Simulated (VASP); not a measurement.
Set up this calculation in VASP 6.6.1, as the native input.

```yaml
Task: single point
Functional: PBE
Potentials_or_basis: VASP PAW PBE potentials, release 64 (V_sv, Mo_sv, Se)
Cutoff: 520 eV
k_mesh: 6 × 6 × 1
Occupations: gaussian, width 0.1 eV
Spin: collinear spin, ferromagnetic start
Starting_moments: "[2.0, 2.0, 2.0, 1.0, 0.0, 0.0, 0.0, 0.0, 0.0, 0.0, 0.0, 0.0] μB"
Dipole_correction: no
Further_INCAR_settings: ALGO = Normal; EDIFF = 1e-06; NBANDS = 66
```

The structure of V3MoSe8 lies in POSCAR:

```
V3MoSe8
1.0
    3.3274421305      0.0000000000      0.0000000000
   -1.6637210652      2.8816494146      0.0000000000
    0.0000000000      0.0000000000     27.8605267909
V Mo Se
3 1 8
Direct
    0.0000000000      0.0000000000      0.7482536833
    0.0000000000      0.0000000000      0.2517463167
    0.0000000000      0.0000000000      0.5000000000
    0.0000000000      0.0000000000      0.0000000000
    0.6666666667      0.3333333333      0.9389965843
    0.6666666667      0.3333333333      0.1949616058
    0.6666666667      0.3333333333      0.4431871416
    0.6666666667      0.3333333333      0.6914303384
    0.3333333333      0.6666666667      0.8050383942
    0.3333333333      0.6666666667      0.0610034157
    0.3333333333      0.6666666667      0.3085696616
    0.3333333333      0.6666666667      0.5568128584
```

One way to write it, as run:

INCAR

```
SYSTEM = V3MoSe8
PREC     = Accurate       ! precision mode
ENCUT    = 520            ! plane-wave cutoff, eV
EDIFF    = 1E-6           ! SCF threshold, eV
ISMEAR   = 0              ! smearing method
SIGMA    = 0.1            ! smearing width, eV
LREAL    = .FALSE.        ! projectors in reciprocal space
LASPH    = .TRUE.         ! aspherical terms in the spheres
NELM     = 150            ! most SCF steps
ALGO     = Normal         ! electronic algorithm
ISIF     = 2              ! what is computed and relaxed
LWAVE    = .FALSE.        ! write WAVECAR
LCHARG   = .FALSE.        ! write CHGCAR
ISPIN    = 2              ! spin polarisation
MAGMOM   = 2 2 2 1 0 0 0 0 0 0 0 0 ! initial moments
LORBIT   = 11             ! projections on sites
LMAXMIX  = 4              ! l up to which the mixer works
GGA      = PE             ! functional
NBANDS   = 66             ! bands
```

KPOINTS

```
regular mesh
0
G
  6 6 1
  0 0 0
```

Potentials or basis: VASP PAW PBE potentials, release 64 (V_sv, Mo_sv, Se).

The run is started by

```bash
$ cat potpaw_PBE.64/V_sv/POTCAR potpaw_PBE.64/Mo_sv/POTCAR potpaw_PBE.64/Se/POTCAR > POTCAR
$ mpirun -np 1 vasp_std > vasp.out
```

Results of the run:

| Quantity | Value |
| --- | --- |
| Pressure | 0.2 GPa |
| Largest force | 0.033 eV/Å |
| Net moment | 1.82 μB per cell |
| Site moments | V +0.65, +0.64 (each value once); Mo -0.00; Se -0.00, -0.04 (each value once) μB |
| Valence electrons inside the program's atomic spheres | V 11.48; Mo 12.32; Se 3.83, 3.85 (each value once) |

Caveat: the k points lie up to 0.36 Å⁻¹ apart; this functional lacks dispersion, which binds layers or chains, so the pressure and a relaxed spacing across them are unreliable.

Wall time 23 min on 1 thread of Intel(R) Xeon(R) Processor (Emerald Rapids), on a shared host, peak memory 0.65 GiB.
